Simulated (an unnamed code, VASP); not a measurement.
**SiC in VASP and in the unnamed code**

Contents of INCAR:

```
ALGO = Normal
EDIFF = 1E-6
EDIFFG = -0.005
ENCUT = 600
GGA = PE
IBRION = 2
ISIF = 3
ISMEAR = -1
LASPH = True
LCHARG = False
LREAL = False
LWAVE = False
NELM = 100
NSW = 100
PREC = Accurate
SIGMA = 0.05
```

File KPOINTS:

```
k-points
0
Gamma
  13 13 13
```

Contents of POSCAR:

```
SiC
1.0
    0.0000000000      2.2322827293      2.2322827293
    2.2322827293      0.0000000000      2.2322827293
    2.2322827293      2.2322827293      0.0000000000
Si C
1 1
Direct
    0.0000000000      0.0000000000      0.0000000000
    0.5000000000      0.5000000000      0.5000000000
```

Input for the unnamed code:

```yaml
crystal:
  lattice:
    - [0.0, 2.2322827293, 2.2322827293]
    - [2.2322827293, 0.0, 2.2322827293]
    - [2.2322827293, 2.2322827293, 0.0]
  atoms:
    - { symbol: Si, position: [0.0, 0.0, 0.0] }
    - { symbol: C, position: [0.5, 0.5, 0.5] }
kpoints:
  mp_grid: { grid: [13, 13, 13] }
scf:
  occupations: { method: fermi_dirac, width: 0.05 }
hamiltonian:
  xc: pbe
  pseudopotentials: { kind: paw }
output:
  forces: true
  stress: true
relax:
  f_tol: 0.005
  max_steps: 80
  cell: {}
```

Alike in both runs: task relaxation of cell and atoms; functional PBE; k mesh 13 × 13 × 13; occupations fermi-dirac, width 0.05 eV; no spin polarisation.

```csv
,VASP,unnamed code
version,VASP 6.6.1,unnamed code
potentials or method,"VASP PAW PBE potentials, release 64 (Si, C)","PAW with the unnamed code's default frozen-core files, scalar-relativistic"
plane-wave cutoff (eV),600,420
valence electrons in the cell,8,8
```

```tsv
	VASP	unnamed code	unnamed code less VASP
relaxed volume (Å³/atom)	8.36	8.36	+0.003
relaxed cell length with the largest relative difference (Å)	2.870	2.870	+0.0003
```

Noted on VASP's run: the volume moved by over 15 %.
